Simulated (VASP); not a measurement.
Runs of VASP 6.6.1 on Ti. The structure is that of space group Fm-3m (No. 225), or close to it. The cells are those of the table. This isn't the form of Ti at room conditions, which is hcp.

```tsv
task	cell	k mesh	gap on the mesh (eV)	pressure (GPa)
single point	a = 2.828 Å, angles 60.0°, 1 atom	8 × 8 × 8	none	-0.3
relaxation of cell and atoms	relaxed from a = 2.906 Å, angles 60.0°, 1 atom	8 × 8 × 8	none	0.0
single point	a = 2.829 Å, angles 60.0°, 1 atom	18 × 18 × 18	none	-0.2
single point	a = 2.906 Å, angles 60.0°, 1 atom	8 × 8 × 8	none	(a)
```

Alike in all rows: level LDA; potentials or basis VASP PAW LDA potentials, release 64 (Ti_sv); no spin polarisation; cutoff (eV) 500; smearing gaussian 0.1 eV.

Q: Fill in the values left out.

A: (a) -8.6.

Caveats: the cell stands under tension (at least some runs).

A gap of «none» marks levels without a gap at the run's occupations.

Wall time of the runs: LDA single point (3 runs), 6.1 to 24 s each; LDA cell relaxation, 9 s. They ran on one MPI rank of Intel Xeon (Emerald Rapids) or Intel Xeon 8481C. This isn't a like-for-like benchmark. The hosts were shared with other jobs, which can slow a run.
